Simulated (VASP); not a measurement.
EuI3:

```
CELL_PARAMETERS angstrom
0.00000 4.16780 4.16780
4.16780 0.00000 4.16780
4.16780 4.16780 0.00000
ATOMIC_POSITIONS crystal
Eu 0.00000 0.00000 0.00000
I 0.50000 0.50000 0.50000
I 0.25000 0.25000 0.25000
I 0.75000 0.75000 0.75000
```

Base run:

- Program: VASP 6.6.1
- Functional: PBE
- Potentials or basis: VASP PAW PBE potentials, release 64 (Eu, I)
- Cutoff: 520 eV
- k mesh: 8 × 8 × 8
- Occupations: gaussian, width 0.05 eV
- Spin: collinear spin, ferromagnetic start
- Starting moments: [0.5, 0.0, 0.0, 0.0] μB

Its results: band gap on the k mesh zero (filled and empty bands overlap); pressure -0.1 GPa.

The run is repeated on the same cell with these changes: spin from collinear spin, ferromagnetic start to no spin polarisation; further incar settings from ALGO = Normal; EDIFF = 1e-06; NBANDS = 31 to ALGO = Normal; EDIFF = 1e-06; NBANDS = 27. What comes out?

Band gap on the k mesh 0.10 eV (least direct gap 0.10 eV); pressure -1.5 GPa.

Caveats: spin-orbit coupling is left out, which moves the levels of the heavy elements; semilocal functionals describe open f shells poorly, which spoils levels, moments and volumes.

A k mesh can miss the band edges.

Timing: of two timed runs behind this (PBE single point; inputs of 4 atoms), the shorter took 11 min of wall time and the longer 18 min, on one MPI rank of Intel Xeon 8259CL. Launch command: `mpirun -np 1 vasp_std > vasp.out`. The hosts were shared, so the times are rough.
